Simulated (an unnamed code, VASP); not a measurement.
## Ba: VASP beside the unnamed code

```
Ba
1.0
    -2.51250    2.51250    2.51250
     2.51250   -2.51250    2.51250
     5.02499    5.02499    0.00000
Ba
2
Direct
  0.00000 0.00000 0.00000
  0.50000 0.50000 0.50000
```

Alike in both runs: task single point; functional PBE; k mesh 9 × 9 × 5; occupations fermi-dirac, width 0.05 eV; no spin polarisation.

|  | VASP | unnamed code |
| --- | --- | --- |
| version | VASP 6.6.1 | unnamed code |
| potentials or method | VASP PAW PBE potentials, release 64 (Ba_sv), cutoff 520 eV | all-electron LAPW, scalar-relativistic |

|  | VASP | unnamed code | unnamed code less VASP |
| --- | --- | --- | --- |
| pressure (GPa) | 0.0 | 0.0 | -0.05 |

The unnamed code ran all-electron here, and VASP with PAW potentials.

Spin-orbit coupling is off throughout.

How long it took:

- unnamed code: 5.8 s of wall time on 2 threads of an Arm Neoverse V1, started by `dft run input.yaml --threads 2 --pin off --max-ram 4096MiB --backend cpu --events-out ev --progress --plain --runs-dir out`.

Each time is that of a single run on a host shared with other jobs, which can slow it. A run may also have computed things that aren't shown. The unnamed code was a development build. These times show the scale of the cost.
